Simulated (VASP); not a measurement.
The system is Au (a cell with a defect).

```
Au
1.0
    -4.15837    4.15837    4.15837
     4.15837   -4.15837    4.15837
     4.15837    4.15837   -4.15837
Au
15
Direct
  0.00452 0.00764 0.00377
  0.00494 0.25415 0.75805
  0.00463 0.49999 0.49599
  0.00468 0.74606 0.24970
  0.25072 0.00001 0.74969
  0.25080 0.25397 0.49614
  0.25095 0.74643 0.00375
  0.49703 0.99242 0.49602
  0.49680 0.25395 0.24974
  0.49721 0.50021 0.00382
  0.49698 0.74618 0.74230
  0.75087 0.00012 0.25018
  0.75833 0.25366 0.00367
  0.75082 0.49992 0.74985
  0.74327 0.74628 0.49623
```

Base run:

```yaml
Program: VASP 6.6.1
Functional: LDA
Potentials_or_basis: VASP PAW LDA potentials, release 64 (Au)
Cutoff: 400 eV
k_mesh: 3 × 3 × 3
Occupations: methfessel-paxton, width 0.1 eV
Spin: no spin polarisation
```

Its results: band gap on the k mesh zero (an odd number of electrons rules out a gap without spin polarisation); pressure -14.3 GPa; largest force 0.097 eV/Å.

**Question.** The run is repeated on the same cell with these changes: functional from LDA to PBEsol; potentials or basis from VASP PAW LDA potentials, release 64 (Au) to VASP PAW PBE potentials, release 64 (Au). What comes out?

**Answer.** Band gap on the k mesh zero (an odd number of electrons rules out a gap without spin polarisation); pressure -10.9 GPa; largest force 0.079 eV/Å.

Caveats: spin-orbit coupling is left out, which moves the levels of the heavy elements; the PAW data sets were made with another functional, which shifts forces and pressure a little (at least some runs).

Wall time of the runs with 15 atoms in the input: LDA single point, 6.6 min; PBEsol single point, 6.6 min. They ran on one MPI rank of virtual AMD Turin. Launch command: `mpirun -np 1 vasp_std > vasp.out`. Each time covers all that its run computed. The hosts were shared with other jobs.
